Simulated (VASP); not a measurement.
Input of a VASP 6.6.1 run:

File INCAR:

```
SYSTEM = Ba3TaGa3Si2O14
PREC = Accurate
ENCUT = 520
EDIFF = 1E-6
ISMEAR = -1
SIGMA = 0.02
LREAL = Auto
LASPH = .TRUE.
NELM = 60
ALGO = Normal
ISIF = 2
LWAVE = .FALSE.
LCHARG = .FALSE.
GGA = PE
IBRION = 2
NSW = 80
EDIFFG = -0.02
KPAR = 4
```

Contents of KPOINTS:

```
Automatic mesh
0
G
  3 3 4
  0 0 0
```

File POSCAR:

```
Ba3TaGa3Si2O14
1.0
    8.5150000000      0.0000000000      0.0000000000
   -4.2575000000      7.3742063132      0.0000000000
    0.0000000000      0.0000000000      5.1920000000
Ba Ta Ga Si O
3 1 3 2 14
Direct
    0.4321200000      0.0000000000      0.0000000000
    0.0000000000      0.4321200000      0.0000000000
    0.5678800000      0.5678800000      0.0000000000
    0.0000000000      0.0000000000      0.0000000000
    0.7452000000      0.0000000000      0.5000000000
    0.0000000000      0.7452000000      0.5000000000
    0.2548000000      0.2548000000      0.5000000000
    0.3333333333      0.6666666667      0.4817000000
    0.6666666667      0.3333333333      0.5183000000
    0.3333333333      0.6666666667      0.7900000000
    0.6666666667      0.3333333333      0.2100000000
    0.4749000000      0.2992000000      0.6440000000
    0.7008000000      0.1757000000      0.6440000000
    0.8243000000      0.5251000000      0.6440000000
    0.2992000000      0.4749000000      0.3560000000
    0.1757000000      0.7008000000      0.3560000000
    0.5251000000      0.8243000000      0.3560000000
    0.2170000000      0.1068000000      0.2247000000
    0.8932000000      0.1102000000      0.2247000000
    0.8898000000      0.7830000000      0.2247000000
    0.1068000000      0.2170000000      0.7753000000
    0.1102000000      0.8932000000      0.7753000000
    0.7830000000      0.8898000000      0.7753000000
```

Potentials or basis: VASP PAW PBE potentials, release 64 (Ba_sv, Ta_pv, Ga_d, Si, O).

Command:

```bash
$ cat potpaw_PBE.64/Ba_sv/POTCAR potpaw_PBE.64/Ta_pv/POTCAR potpaw_PBE.64/Ga_d/POTCAR potpaw_PBE.64/Si/POTCAR potpaw_PBE.64/O/POTCAR > POTCAR
$ mpirun -np 4 vasp_std > vasp.out
```

What does it give for the energy gained by relaxing?

2.7 meV/atom.

Estimate the band gap on the k mesh.

3.88 eV (least direct gap 3.97 eV).

Final structure:
```cif
data_structure
_symmetry_space_group_name_H-M 'P 1'
_symmetry_Int_Tables_number 1
_cell_length_a 8.5150
_cell_length_b 8.5150
_cell_length_c 5.1920
_cell_angle_alpha 90.000
_cell_angle_beta 90.000
_cell_angle_gamma 120.000
_cell_volume 326.01
loop_
_atom_site_label
_atom_site_type_symbol
_atom_site_fract_x
_atom_site_fract_y
_atom_site_fract_z
_atom_site_occupancy
Ba1 Ba 0.43334 0.00000 0.00000 1
Ba2 Ba 0.00000 0.43334 0.00000 1
Ba3 Ba 0.56666 0.56666 0.00000 1
Ta1 Ta 0.00000 0.00000 0.00000 1
Ga1 Ga 0.74617 0.00000 0.50000 1
Ga2 Ga 0.00000 0.74617 0.50000 1
Ga3 Ga 0.25383 0.25383 0.50000 1
Si1 Si 0.33333 0.66667 0.47863 1
Si2 Si 0.66667 0.33333 0.52137 1
O1 O 0.33333 0.66667 0.78757 1
O2 O 0.66667 0.33333 0.21243 1
O3 O 0.47319 0.29698 0.65045 1
O4 O 0.70302 0.17621 0.65045 1
O5 O 0.82379 0.52681 0.65045 1
O6 O 0.29698 0.47319 0.34955 1
O7 O 0.17621 0.70302 0.34955 1
O8 O 0.52681 0.82379 0.34955 1
O9 O 0.21864 0.10384 0.22599 1
O10 O 0.89616 0.11480 0.22599 1
O11 O 0.88520 0.78136 0.22599 1
O12 O 0.10384 0.21864 0.77401 1
O13 O 0.11480 0.89616 0.77401 1
O14 O 0.78136 0.88520 0.77401 1
```

Caveat: spin-orbit coupling is left out, which moves the levels of the heavy elements. A hybrid or GW would open this gap; PBE tends to underestimate it.

The PBE relaxation behind this (23 atoms in its input) took 12 min of wall time on 4 MPI ranks of Intel Xeon 6975P-C (Granite Rapids). The host was shared with other jobs.
